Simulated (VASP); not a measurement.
# Mg (Im-3m) in VASP: settings compared

Aim: see how the results for Mg move with the level of theory and the settings. Levels: LDA, PBEsol. Tasks: electric field gradients.

All numbers are computed with VASP 6.6.1; they aren't measurements. Logs are shortened: lines on timing, memory, paths and dates and some standing lists are left out, and cuts for length are marked.

## Step 1: The cell of the first run

Symmetry: Im-3m, No. 229, cubic system. The conventional cell has a = 3.584 Å, b = 3.584 Å, c = 3.584 Å, α = 90.00°, β = 90.00°, γ = 90.00°. Within 4.1 Å of Mg (site symmetry m-3m) lie 14 Mg at 3.10 to 3.58 Å.

## Step 2: Electric field gradients, LDA

Contents of INCAR:

```
SYSTEM = Mg
PREC = Accurate
ENCUT = 520
EDIFF = 1E-8
ISMEAR = -1
SIGMA = 0.05
LREAL = .FALSE.
LASPH = .TRUE.
NELM = 120
ALGO = Normal
ISIF = 2
LWAVE = .FALSE.
LCHARG = .FALSE.
GGA = CA
LEFG = .TRUE.
NBANDS = 7
GGA_COMPAT = .FALSE.
```

Contents of KPOINTS:

```
regular mesh
0
G
  13 13 13
  0 0 0
```

Contents of POSCAR:

```
Mg
1.0
   -1.7918605652      1.7918605652      1.7918605652
    1.7918605652     -1.7918605652      1.7918605652
    1.7918605652      1.7918605652     -1.7918605652
Mg
1
Direct
    0.0000000000      0.0000000000      0.0000000000
```

Potentials or basis: VASP PAW LDA potentials, release 64 (Mg).

Command:

```bash
cat potpaw_LDA.64/Mg/POTCAR > POTCAR
mpirun -np 1 vasp_std > vasp.out
```

OUTCAR:

```text
SYSTEM = Mg
   PREC = Accurate
   ENCUT = 520
   EDIFF = 1E-8
   ISMEAR = -1
   LREAL = .FALSE.
   LASPH = .TRUE.
   NELM = 120
   ISIF = 2
   GGA = CA

 ion  position               nearest neighbor table
   1  0.000  0.000  0.000-

  LATTYP: Found a body centered cubic cell.
 ALAT       =     3.5837211304

  Lattice vectors:

 A1 = (  -1.7918605652,   1.7918605652,   1.7918605652)
 A2 = (   1.7918605652,  -1.7918605652,   1.7918605652)
 A3 = (   1.7918605652,   1.7918605652,  -1.7918605652)

Analysis of symmetry for initial positions (statically):
=====================================================================
 Subroutine PRICEL returns:
 Original cell was already a primitive cell.

 Routine SETGRP: Setting up the symmetry group for a
 body centered cubic supercell.

 Subroutine GETGRP returns: Found 48 space group operations
 (whereof 48 operations were pure point group operations)
 out of a pool of 48 trial point group operations.

The static configuration has the point symmetry O_h .

Analysis of symmetry for dynamics (positions and initial velocities):
=====================================================================
 Subroutine PRICEL returns:
 Original cell was already a primitive cell.

 Routine SETGRP: Setting up the symmetry group for a
 body centered cubic supercell.

 Subroutine GETGRP returns: Found 48 space group operations
 (whereof 48 operations were pure point group operations)
 out of a pool of 48 trial point group operations.

The dynamic configuration has the point symmetry O_h .

 Subroutine INISYM returns: Found 48 space group operations
 (whereof 48 operations are pure point group operations),
 and found     1 'primitive' translations

----------------------------------------------------------------------------------------

                                     Primitive cell

  volume of cell :      23.0130

  direct lattice vectors                    reciprocal lattice vectors
    -1.791860565  1.791860565  1.791860565     0.000000000  0.279039569  0.279039569
     1.791860565 -1.791860565  1.791860565     0.279039569  0.000000000  0.279039569
     1.791860565  1.791860565 -1.791860565     0.279039569  0.279039569  0.000000000

  length of vectors
     3.103593539  3.103593539  3.103593539     0.394621543  0.394621543  0.394621543

  position of ions in fractional coordinates (direct lattice)
     0.000000000  0.000000000  0.000000000

  ion indices of the primitive-cell ions
   primitive index   ion index
                 1           1

----------------------------------------------------------------------------------------

 KPOINTS: regular mesh

Automatic generation of k-mesh.
 Grid dimensions read from file:
 generate k-points for:   13   13   13

 Generating k-lattice:

  Cartesian coordinates                     Fractional coordinates (reciprocal lattice)
     0.000000000  0.021464582  0.021464582     0.076923077  0.000000000  0.000000000
     0.021464582  0.000000000  0.021464582     0.000000000  0.076923077  0.000000000
     0.021464582  0.021464582  0.000000000     0.000000000  0.000000000  0.076923077

  Length of vectors
     0.030355503  0.030355503  0.030355503

  Shift w.r.t. Gamma in fractional coordinates (k-lattice)
     0.000000000  0.000000000  0.000000000

 Subroutine IBZKPT returns following result:
 ===========================================

 Found     84 irreducible k-points:

 Following reciprocal coordinates:
            Coordinates               Weight
  0.000000  0.000000  0.000000      1.000000
  0.076923  0.000000  0.000000     12.000000
  0.153846  0.000000  0.000000     12.000000
  0.230769  0.000000  0.000000     12.000000
  0.307692  0.000000  0.000000     12.000000
  0.384615  0.000000  0.000000     12.000000
[... 16 lines left out ...]
  0.153846  0.076923  0.076923     24.000000
  0.230769  0.076923  0.076923     24.000000
 [... further k-points ...]
   k-points           NKPTS =     84   k-points in BZ     NKDIM =     84   number of bands    NBANDS=      7
   number of dos      NEDOS =    301   number of ions     NIONS =      1
   total plane-waves  NPLWV =  13824
   dimension x,y,z NGX =    24 NGY =   24 NGZ =   24
   dimension x,y,z NGXF=    48 NGYF=   48 NGZF=   48
   ions per type =               1
   NGX,Y,Z   is equivalent  to a cutoff of  12.86, 12.86, 12.86 a.u.
   NGXF,Y,Z  is equivalent  to a cutoff of  25.71, 25.71, 25.71 a.u.
 SYSTEM =  Mg
   PREC   = accura    normal or accurate (medium, high low for compatibility)
   ISTART =      0    job   : 0-new  1-cont  2-samecut
   ICHARG =      2    charge: 1-file 2-atom 10-const
   ISPIN  =      1    spin polarized calculation?
   LNONCOLLINEAR =      F non collinear calculations
   LSORBIT =      F    spin-orbit coupling
   LASPH  =      T    aspherical Exc in radial PAW
   ENCUT  =  520.0 eV  38.22 Ry    6.18 a.u.   5.77  5.77  5.77*2*pi/ulx,y,z
   NELM   =    120;   NELMIN=  2; NELMDL= -5     # of ELM steps
   EDIFF  = 0.1E-07   stopping-criterion for ELM
   LREAL  =      F    real-space projection
   EDIFFG = 0.1E-06   stopping-criterion for IOM
   NSW    =      0    number of steps for IOM
   IBRION =     -1    ionic relax: 0-MD 1-quasi-New 2-CG
   NFREE  =      0    steps in history (QN), initial steepest desc. (CG)
   ISIF   =      2    stress and relaxation
   ISYM   =      2    0-nonsym 1-usesym 2-fastsym
   POTIM  = 0.5000    time-step for ionic-motion
   TEBEG  =    0.0;   TEEND  =   0.0 temperature during run
   PSTRESS=    0.0 pullay stress
   NELECT =       2.0000    total number of electrons
   NUPDOWN=      -1.0000    fix difference up-down
   EMIN   =  10.00;   EMAX   =-10.00  energy-range for DOS
   EFERMI =   0.00;   METHOD = LEGACY
   ISMEAR =    -1;   SIGMA  =   0.05  broadening in eV -4-tet -1-fermi 0-gaus
   EFERMI_NEDOS =   21; number of points for ismear=-14 and -15
   IALGO  =     38    algorithm
   IMIX   =      4    mixing-type and parameters
     AMIX     =   0.40;   BMIX     =  1.00
     AMIX_MAG =   1.60;   BMIX_MAG =  1.00
  volume/ion in A,a.u.               =      23.01       155.30
  Fermi-wavevector in a.u.,A,eV,Ry     =   0.725149  1.370333  7.154503  0.525841
  Thomas-Fermi vector in A             =   1.815798
   LORBIT       =      0    0 simple, 1 ext, 2 COOP (PROOUT), +10 PAW based schemes
   GGA     = CA    functional components
   LHFCALC =     F    Hartree Fock is set to
   AEXX    =    0.0000 exact exchange contribution
   IVDW    =     0    specifies the selected vdW correction
   LEPSILON=     F    determine dielectric tensor
   LRPA    =     F    only Hartree local field effects (RPA)
 non-spin polarized calculation
  energy-cutoff  :      520.00
  volume of cell :       23.01
 maximum number of plane-waves:       632
   NGX = 11   NGY = 11   NGZ = 11

 number of electron       2.0000000 magnetization

 Free energy of the ion-electron system (eV)
  ---------------------------------------------------
  ext. energy  EPLUGINS =         0.00000000
  ---------------------------------------------------
  free energy    TOTEN  =        -1.76640865 eV

  energy without entropy =       -1.76157907  energy(sigma->0) =       -1.76399386

 E-fermi :   2.4967     XC(G=0):  -8.6749

 val. band max:        2.4873704804   @ k =  -0.4615   0.4615   0.3077
 cond. band min:       2.5869844057   @ k =   0.3846   0.1538   0.0000
 fundamental gap:      0.0996139253
 Fermi energy:         2.4967446066

 k-point     1 :       0.0000    0.0000    0.0000
  band No.  band energies     occupation
      1      -4.4485      2.00000
      2      15.3856      0.00000
      3      15.3856      0.00000
      4      15.3856      0.00000
      5      17.2629      0.00000
      6      17.2629      0.00000
      7      17.2629      0.00000

 k-point     2 :       0.0769    0.0000    0.0000
  band No.  band energies     occupation
      1      -4.3096      2.00000
      2      13.8505      0.00000
      3      14.7148      0.00000
      4      14.7576      0.00000
      5      16.1987      0.00000
      6      16.5925      0.00000
      7      17.5561      0.00000

 k-point     3 :       0.1538    0.0000    0.0000
  band No.  band energies     occupation
      1      -3.8943      2.00000
      2      11.2463      0.00000
      3      13.6733      0.00000
      4      13.7435      0.00000
      5      15.0444      0.00000
      6      15.8907      0.00000
      7      18.0501      0.00000

 k-point     4 :       0.2308    0.0000    0.0000
  band No.  band energies     occupation
      1      -3.2061      2.00000
      2       8.6813      0.00000
      3      12.6846      0.00000
      4      12.9182      0.00000
      5      14.0934      0.00000
      6      15.1902      0.00000
      7      18.7940      0.00000

 k-point     5 :       0.3077    0.0000    0.0000
  band No.  band energies     occupation
      1      -2.2508      2.00000
      2       6.2965      0.00000
      3      11.9119      0.00000
      4      12.2919      0.00000
      5      13.3754      0.00000
      6      14.5717      0.00000
      7      19.5187      0.00000

 k-point     6 :       0.3846    0.0000    0.0000
  band No.  band energies     occupation
      1      -1.0372      2.00000
      2       4.1254      0.00000
      3      11.3880      0.00000
      4      11.8737      0.00000
      5      12.8961      0.00000
      6      14.1183      0.00000
      7      20.3984      0.00000

 k-point     7 :       0.4615    0.0000    0.0000
  band No.  band energies     occupation
      1       0.4104      2.00000
      2       2.1984      1.99489
      3      11.1240      0.00000
      4      11.6647      0.00000
      5      12.6565      0.00000
      6      13.8802      0.00000
      7      21.2457      0.00000
[... 121 lines left out ...]
 k-point    20 :       0.3846    0.2308    0.0000
  band No.  band energies     occupation
      1       1.8761      1.99999
      2       2.4115      1.69260
      3       5.6296      0.00000
      4      10.6417      0.00000
      5      15.5843      0.00000
      6      18.4576      0.00000
      7      18.6119      0.00000

 k-point    21 :       0.3077    0.3077    0.0000
  band No.  band energies     occupation
      1       1.9508      1.99996
      2       3.3977      0.00000
      3       4.2055      0.00000
      4      10.5229      0.00000
      5      16.7152      0.00000
      6      17.2997      0.00000
      7      18.6712      0.00000

 k-point    22 :       0.0769    0.0769    0.0769
  band No.  band energies     occupation
      1      -3.6185      2.00000
      2      11.2607      0.00000
      3      11.2607      0.00000
      4      12.1048      0.00000
      5      17.2843      0.00000
      6      17.2843      0.00000
      7      18.1066      0.00000

 k-point    23 :       0.1538    0.0769    0.0769
  band No.  band energies     occupation
      1      -2.9322      2.00000
      2       8.8682      0.00000
      3      10.2505      0.00000
      4      11.0808      0.00000
      5      16.9006      0.00000
      6      17.2149      0.00000
      7      18.8499      0.00000

 k-point    24 :       0.2308    0.0769    0.0769
  band No.  band energies     occupation
      1      -1.9797      2.00000
      2       6.5248      0.00000
      3       9.4849      0.00000
      4      10.3669      0.00000
      5      16.2613      0.00000
      6      16.7806      0.00000
      7      19.6936      0.00000

 [... further k-points ...]
[... 5 lines left out ...]
  --------------------------------------------------------------------------------------
  -------------------------------------------------------------------------------------
  Total       -0.3377774     -0.3377774     -0.3377774      0.0000000      0.0000000     -0.0000000
  in kB      -23.5162751    -23.5162751    -23.5162751      0.0000000      0.0000000     -0.0000000
  external PRESSURE =     -23.5162751 kB  Pullay stress =       0.0000000 kB

 VOLUME and BASIS-vectors are now :
 -----------------------------------------------------------------------------
  energy-cutoff  :      520.00
  volume of cell :       23.01
      direct lattice vectors                 reciprocal lattice vectors
    -1.791860565  1.791860565  1.791860565     0.000000000  0.279039569  0.279039569
     1.791860565 -1.791860565  1.791860565     0.279039569  0.000000000  0.279039569
     1.791860565  1.791860565 -1.791860565     0.279039569  0.279039569  0.000000000

 POSITION                                       TOTAL-FORCE (eV/Angst)
 -----------------------------------------------------------------------------------
      0.00000      0.00000      0.00000         0.000000      0.000000      0.000000
 -----------------------------------------------------------------------------------
    total drift:                                0.000000     -0.000000     -0.000000

  FREE ENERGIE OF THE ION-ELECTRON SYSTEM (eV)
  ---------------------------------------------------
  free  energy   TOTEN  =        -1.7664086470 eV

  energy  without entropy=       -1.7615790656  energy(sigma->0) =       -1.76399386

 Electric field gradients (V/A^2)
---------------------------------------------------------------------
 ion       V_xx      V_yy      V_zz      V_xy      V_xz      V_yz
---------------------------------------------------------------------
   1       0.000    -0.000    -0.000    -0.000    -0.000    -0.000
---------------------------------------------------------------------

 Electric field gradients after diagonalization (V/A^2)
 (convention: |V_zz| > |V_xx| > |V_yy|)
----------------------------------------------------------------------
 ion       V_xx      V_yy      V_zz     asymmetry (V_yy - V_xx)/ V_zz
----------------------------------------------------------------------
   1       0.000     0.000    -0.000       0.000
----------------------------------------------------------------------

           NMR quadrupolar parameters

 Cq : quadrupolar parameter    Cq=e*Q*V_zz/h
 eta: asymmetry parameters     (V_yy - V_xx)/ V_zz
 Q  : nuclear electric quadrupole moment in mb (millibarn)
----------------------------------------------------------------------
 ion       Cq(MHz)       eta       Q (mb)
----------------------------------------------------------------------
   1      -0.000       0.000       1.000
----------------------------------------------------------------------
```

Run time: 14 s. Hardware: 1 thread of Intel Xeon 8259CL, shared host; peak memory 0.13 GiB.

Results:

| Quantity | Value |
| --- | --- |
| Free energy | -1.7664 eV |
| Pressure | -2.4 GPa |
| Band gap on the k mesh | zero (band 1 reaches 4.99 eV, above the bottom of band 2 at 1.63 eV) |

Caveat: without QUAD_EFG the Cq values of the log hold for a quadrupole moment of 1 mb, not for the nuclei.

[end of part 1 of 2]
